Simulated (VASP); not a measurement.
Pt:

```
Pt
1.0
    -1.58422    1.58422    1.58422
     1.58422   -1.58422    1.58422
     1.58422    1.58422   -1.58422
Pt
1
Direct
  0.00000 0.00000 0.00000
```

This isn't the form of Pt at room conditions, which is fcc.

```yaml
Program: VASP 6.6.1
Task: relaxation of cell and atoms
Functional: LDA
Potentials_or_basis: VASP PAW LDA potentials, release 64 (Pt)
Cutoff: 500 eV
k_mesh: 13 × 13 × 13
Occupations: fermi-dirac, width 0.1 eV
Spin: no spin polarisation
```

At the start: pressure -15.0 GPa; volume 15.90 Å³/atom.

Q: How do energy, volume and symmetry change on relaxing?

A: Over 5 steps the energy falls by 46.8 meV/atom and the volume is 14.97 Å³/atom (-5.9 %); space group Im-3m (No. 229, to 0.1 Å) before and after.

Step by step:
```tsv
step	energy change (eV)	largest force (eV/Å)	pressure (GPa)	volume (Å³)
1	0.0000	0.0000	-15.03	15.90
2	0.3949	0.0000	74.21	12.71
3	-0.0466	0.0000	-1.12	15.03
4	-0.0467	0.0000	-0.30	14.99
5	-0.0468	0.0000	0.06	14.97
```

Final structure:
```cif
data_structure
_symmetry_space_group_name_H-M 'P 1'
_symmetry_Int_Tables_number 1
_cell_length_a 2.6890
_cell_length_b 2.6890
_cell_length_c 2.6890
_cell_angle_alpha 109.471
_cell_angle_beta 109.471
_cell_angle_gamma 109.471
_cell_volume 14.97
loop_
_atom_site_label
_atom_site_type_symbol
_atom_site_fract_x
_atom_site_fract_y
_atom_site_fract_z
_atom_site_occupancy
Pt1 Pt 0.00000 0.00000 0.00000 1
```

The LDA cell relaxation behind this needed 48 s on one MPI rank of AMD EPYC 7R13. The command was `mpirun -np 1 vasp_std > vasp.out`. The host was shared with other jobs.
